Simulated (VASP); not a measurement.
Set up this calculation in VASP 6.6.1, as the native input.

```
Task                   : single point
Functional             : LDA
Potentials or basis    : VASP PAW LDA potentials, release 64 (Co, O)
Cutoff                 : 600 eV
k mesh                 : 6 × 6 × 4
Occupations            : gaussian, width 0.1 eV
Spin                   : collinear spin, antiferromagnetic start
Starting moments       : [-3.0, 3.0, 0.0, 0.0] μB
Dipole correction      : no
Further INCAR settings : ALGO = Normal; EDIFF = 1e-06; NBANDS = 27
```

The structure of CoO lies in POSCAR:

```
CoO
1.0
    3.1976457435      0.0000000000      0.0000000000
   -1.5988228718      2.7692424462      0.0000000000
    0.0000000000      0.0000000000      5.2287097100
Co O
2 2
Direct
    0.0000000000      0.0000000000      0.0034741400
    0.3333333300      0.6666666700      0.5033624100
    0.0000000000      0.0000000000      0.3716088500
    0.3333333300      0.6666666700      0.8715556000
```

These files were run (other wordings do the same):

INCAR

```
  PREC = Accurate
  ENCUT = 600
  EDIFF = 1E-6
  ISMEAR = 0
  SIGMA = 0.1
  LREAL = False
  LASPH = True
  NELM = 200
  ALGO = Normal
  ISIF = 2
  LWAVE = False
  LCHARG = False
  ISPIN = 2
  MAGMOM = -3 3 0 0
  LORBIT = 11
  LMAXMIX = 4
  NBANDS = 27
  GGA_COMPAT = False
```

KPOINTS

```
regular mesh
0
Gamma
  6 6 4
```

Potentials or basis: VASP PAW LDA potentials, release 64 (Co, O).

The run is started by

```sh
$ cat potpaw_LDA.64/Co/POTCAR potpaw_LDA.64/O/POTCAR > POTCAR
$ mpirun -np 1 vasp_std > vasp.out
```

It gave:

```yaml
Pressure: -19.3 GPa
Band_gap_on_the_k_mesh: zero (filled and empty bands overlap)
Net_moment: 0.00 μB per cell
Site_moments: Co -2.01, +2.01; O +0.13, -0.13 μB
Valence_electrons_inside_the_program's_atomic_spheres: Co 8.02; O 4.93
```

Caveat: the k points lie up to 0.38 Å⁻¹ apart; semilocal functionals often make such compounds metallic where correlation or magnetic order opens a gap, which also shifts bond lengths.

It took 92 s on 1 thread of Intel(R) Xeon(R) Processor (Emerald Rapids), with other jobs on the host, peak memory 0.19 GiB.
